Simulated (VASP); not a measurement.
# CsBr (Pm-3m) in VASP: a series of runs, part 2 of 2

VASP 6.6.1. The steps go on from the part before.

## Step 4: Single point, PBEsol

File INCAR:

```
ALGO = Normal ; EDIFF = 1E-6
ENCUT = 500 ; GGA = PS
GGA_COMPAT = False ; ISIF = 2
ISMEAR = -1 ; LASPH = True
LCHARG = True ; LELF = True
LREAL = False ; LVHAR = True
LWAVE = False ; NBANDS = 15
NELM = 120 ; PREC = Accurate
SIGMA = 0.05
```

File KPOINTS:

```
k-points
0
Gamma
  6 6 6
```

File POSCAR:

```
CsBr
1.0
    4.3256222200      0.0000000000      0.0000000000
    0.0000000000      4.3256222200      0.0000000000
    0.0000000000      0.0000000000      4.3256222200
Cs Br
1 1
Direct
    0.0000000000      0.0000000000      0.0000000000
    0.5000000000      0.5000000000      0.5000000000
```

Potentials or basis: VASP PAW PBE potentials, release 64 (Cs_sv, Br).

The run is started by

```bash
> cat potpaw_PBE.64/Cs_sv/POTCAR potpaw_PBE.64/Br/POTCAR > POTCAR
> mpirun -np 1 vasp_std > vasp.out
```

OUTCAR:

```text
EDIFF = 1E-6
   ENCUT = 500
   GGA = PS
   ISIF = 2
   ISMEAR = -1
   LASPH = True
   LREAL = False
   NELM = 120
   PREC = Accurate

 ion  position               nearest neighbor table
   1  0.000  0.000  0.000-
   2  0.500  0.500  0.500-

  LATTYP: Found a simple cubic cell.
 ALAT       =     4.3256222200

  Lattice vectors:

 A1 = (   4.3256222200,   0.0000000000,   0.0000000000)
 A2 = (   0.0000000000,   4.3256222200,   0.0000000000)
 A3 = (   0.0000000000,   0.0000000000,   4.3256222200)

Analysis of symmetry for initial positions (statically):
=====================================================================
 Subroutine PRICEL returns:
 Original cell was already a primitive cell.

 Routine SETGRP: Setting up the symmetry group for a
 simple cubic supercell.

 Subroutine GETGRP returns: Found 48 space group operations
 (whereof 48 operations were pure point group operations)
 out of a pool of 48 trial point group operations.

The static configuration has the point symmetry O_h .
[... 165 lines left out ...]
      1     -20.3365      2.00000
      2     -12.8950      2.00000
      3      -6.9226      2.00000
      4      -6.9226      2.00000
      5      -6.9226      2.00000
      6      -0.5514      2.00000
      7      -0.5514      2.00000
      8      -0.5514      2.00000
      9       3.6805      0.00000
     10       4.2869      0.00000
     11       4.2869      0.00000
     12       8.4727      0.00000
     13       8.4727      0.00000
     14       8.4727      0.00000
[... 329 lines left out ...]
      2     -12.7243      2.00000
      3      -7.3092      2.00000
      4      -7.3092      2.00000
      5      -7.3092      2.00000
      6      -1.6923      2.00000
      7      -1.6923      2.00000
      8      -1.6923      2.00000
      9       7.5909      0.00000
     10       7.5909      0.00000
     11       7.5909      0.00000
     12       8.3570      0.00000
     13       8.3570      0.00000
     14       8.3570      0.00000
     15      10.6817      0.00000

------------------------ aborting loop because EDIFF is reached ----------------------------------------

  FORCE on cell =-STRESS in cart. coord.  units (eV):
  Direction    XX          YY          ZZ          XY          YZ          ZX
  --------------------------------------------------------------------------------------
  -------------------------------------------------------------------------------------
  Total       -0.3755852     -0.3755852     -0.3755852      0.0000000      0.0000000     -0.0000000
  in kB       -7.4348687     -7.4348687     -7.4348687      0.0000000      0.0000000     -0.0000000
  external PRESSURE =      -7.4348687 kB  Pullay stress =       0.0000000 kB

 VOLUME and BASIS-vectors are now :
 -----------------------------------------------------------------------------
  energy-cutoff  :      500.00
  volume of cell :       80.94
      direct lattice vectors                 reciprocal lattice vectors
     4.325622220  0.000000000  0.000000000     0.231180614  0.000000000  0.000000000
     0.000000000  4.325622220  0.000000000     0.000000000  0.231180614  0.000000000
     0.000000000  0.000000000  4.325622220     0.000000000  0.000000000  0.231180614

 POSITION                                       TOTAL-FORCE (eV/Angst)
 -----------------------------------------------------------------------------------
      0.00000      0.00000      0.00000         0.000000      0.000000      0.000000
      2.16281      2.16281      2.16281         0.000000      0.000000      0.000000
 -----------------------------------------------------------------------------------
    total drift:                                0.000000      0.000000     -0.000000

  FREE ENERGIE OF THE ION-ELECTRON SYSTEM (eV)
  ---------------------------------------------------
  free  energy   TOTEN  =        -6.3370150729 eV

  energy  without entropy=       -6.3370150728  energy(sigma->0) =       -6.33701507
```

OSZICAR:

```text
N       E                     dE             d eps       ncg     rms          rms(c)
DAV:   1     0.865351061623E+02    0.86535E+02   -0.63999E+03   600   0.883E+02
DAV:   2     0.302945095333E+00   -0.86232E+02   -0.79603E+02   898   0.146E+02
DAV:   3    -0.653247146381E+01   -0.68354E+01   -0.68124E+01   775   0.461E+01
DAV:   4    -0.658965147813E+01   -0.57180E-01   -0.57176E-01   705   0.508E+00
DAV:   5    -0.658996736191E+01   -0.31588E-03   -0.31588E-03   803   0.386E-01    0.168E+00
DAV:   6    -0.637258948192E+01    0.21738E+00   -0.19443E-01   740   0.234E+00    0.910E-01
DAV:   7    -0.633584346708E+01    0.36746E-01   -0.10462E-01   747   0.165E+00    0.539E-01
DAV:   8    -0.633714921827E+01   -0.13058E-02   -0.12296E-02   684   0.629E-01    0.113E-01
DAV:   9    -0.633697670554E+01    0.17251E-03   -0.15902E-03   775   0.203E-01    0.569E-02
DAV:  10    -0.633701196343E+01   -0.35258E-04   -0.17347E-04   719   0.862E-02    0.136E-02
DAV:  11    -0.633701593192E+01   -0.39685E-05   -0.26654E-05   684   0.279E-02    0.876E-03
DAV:  12    -0.633701507285E+01    0.85906E-06   -0.54183E-06   719   0.126E-02
   1 F= -.63370151E+01 E0= -.63370151E+01  d E =-.138637E-10
```

Wall time 22 s (1 thread of Intel Xeon Platinum 8259CL at 2.50GHz (Skylake/Cascade Lake), shared host); peak memory 0.18 GiB.

Results:

| Item | Value |
| --- | --- |
| Free energy | -6.3370 eV |
| Pressure | -0.7 GPa |
| Band gap on the k mesh | 4.22 eV (least direct gap 4.23 eV) |

Caveat: the PAW data sets were made with another functional, which shifts forces and pressure a little; spin-orbit coupling is left out, which moves the levels of the heavy elements.

## Step 5: Summary

| level | potentials or basis | cell | gap on the mesh (eV) | pressure (GPa) |
| --- | --- | --- | --- | --- |
| LDA | VASP PAW LDA potentials, release 64 (Cs_sv, Br) | a = 4.326 Å, 2 atoms | 4.03 | -1.9 |
| LDA | VASP PAW LDA potentials, release 64 (Cs_sv, Br) | a = 4.354 Å, 2 atoms | 3.96 | -2.1 |
| PBEsol | VASP PAW PBE potentials, release 64 (Cs_sv, Br) | a = 4.326 Å, 2 atoms | 4.22 | -0.7 |

Alike in all rows: task single point; no spin polarisation; k mesh 6 × 6 × 6; cutoff (eV) 500; smearing fermi-dirac 0.05 eV.

Caveats: spin-orbit coupling is left out, which moves the levels of the heavy elements; the PAW data sets were made with another functional, which shifts forces and pressure a little (at least some runs).

Total energies depend on the potentials used, so only differences within one code and one set of settings carry meaning.
